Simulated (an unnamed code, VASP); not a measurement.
Pd: VASP beside the unnamed code

```
CELL_PARAMETERS angstrom
2.57804 0.00000 0.00000
-1.28902 2.23265 0.00000
0.00000 0.00000 4.34518
ATOMIC_POSITIONS crystal
Pd 0.33333 0.66667 0.25000
Pd 0.66667 0.33333 0.75000
```

Alike in both runs: task single point; functional LDA; k mesh 15 × 15 × 8; occupations fermi-dirac, width 0.05 eV; collinear spin.

|  | VASP | unnamed code |
| --- | --- | --- |
| version | VASP 6.6.1 | unnamed code |
| potentials or method | VASP PAW LDA potentials, release 64 (Pd) | plane waves (420 eV) with PAW, scalar-relativistic |
| plane-wave cutoff (eV) | 520 | 420 |
| valence electrons in the cell | 20 | 36 |

|  | VASP | unnamed code | unnamed code less VASP |
| --- | --- | --- | --- |
| net moment per atom (μB) | 0.00 | 0.00 | 0.000 |

The unnamed code warns that its potentials were made for another functional, while VASP's fit it. LDA's correlation is that of Perdew and Zunger in VASP and of Perdew and Wang (1992) in the unnamed code. VASP's potentials hold 20 valence electrons a cell and the unnamed code's 36, so a difference there can come from the potentials and not from the codes. The unnamed code's warnings: seeded moment not kept.
